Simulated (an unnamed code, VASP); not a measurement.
## Li2Nb in VASP and in the unnamed code

INCAR

```
SYSTEM = Li2Nb
PREC = Accurate
ENCUT = 1000
EDIFF = 1E-6
ISMEAR = 0
SIGMA = 0.2
LREAL = .FALSE.
LASPH = .TRUE.
NELM = 300
ALGO = All
ISIF = 2
LWAVE = .FALSE.
LCHARG = .FALSE.
GGA = PE
NBANDS = 28
GGA_COMPAT = .FALSE.
ISEARCH = 1
KPAR = 4
```

Contents of KPOINTS:

```
Automatic mesh
0
G
  6 6 4
  0 0 0
```

POSCAR

```
Li2Nb
1.0
    4.7319425971      0.0000000000      0.0000000000
   -2.3659712985      4.0979824983      0.0000000000
    0.0000000000      0.0000000000      5.1121389445
Li Nb
4 2
Direct
    0.3333333333      0.6666666667      0.2500000000
    0.3333333333      0.6666666667      0.7500000000
    0.6666666667      0.3333333333      0.2500000000
    0.6666666667      0.3333333333      0.7500000000
    0.0000000000      0.0000000000      0.0000000000
    0.0000000000      0.0000000000      0.5000000000
```

Input for the unnamed code:

```yaml
crystal:
  lattice:
    - [4.7319425971, 0.0, 0.0]
    - [-2.3659712985, 4.0979824983, 0.0]
    - [0.0, 0.0, 5.1121389445]
  atoms:
    - { symbol: Li, position: [0.3333333333, 0.6666666667, 0.25] }
    - { symbol: Li, position: [0.3333333333, 0.6666666667, 0.75] }
    - { symbol: Li, position: [0.6666666667, 0.3333333333, 0.25] }
    - { symbol: Li, position: [0.6666666667, 0.3333333333, 0.75] }
    - { symbol: Nb, position: [0.0, 0.0, 0.0] }
    - { symbol: Nb, position: [0.0, 0.0, 0.5] }
basis:
  ecutwfc: 420
kpoints:
  mp_grid: { grid: [6, 6, 4] }
hamiltonian:
  xc: pbe
scf:
  occupations: { method: gaussian, width: 0.2 }
  lower_state_search: "off"
output:
  forces: true
  stress: true
  eigenvalues: true
```

Alike in both runs: task single point; functional PBE; k mesh 6 × 6 × 4; occupations gaussian, width 0.2 eV; no spin polarisation.

|  | VASP | unnamed code |
| --- | --- | --- |
| version | VASP 6.6.1 | unnamed code |
| potentials or method | VASP PAW PBE potentials, release 64 (Li_sv, Nb_sv) | scalar-relativistic, plane waves, PAW |
| plane-wave cutoff (eV) | 1000 | 420 |
| valence electrons in the cell | 38 | 38 |

```tsv
	VASP	unnamed code	unnamed code less VASP
gap on the k mesh at the Fermi level (eV)	none	none	-
pressure (GPa)	-0.5	-0.5	+0.07
traceless stress, the component that is largest in VASP (GPa)	-2.22	-2.23	-0.012
```

A gap of «none» marks a metal or a gap that the smearing closes. The functional is the same, so the differences come from potentials, cutoffs and numerics.

How long it took:

- unnamed code: 1.5 s of wall time on 1 thread of an Intel Xeon 6975P-C (Granite Rapids), started by `dft run input.yaml --threads 1 --pin off --max-ram 2048MiB --backend cpu --events-out ev --progress --plain --runs-dir out`.

Each run was timed once on a shared host, so it is rough. A time includes anything else that the run computed. The unnamed code was a development build. These times show the scale of the cost.
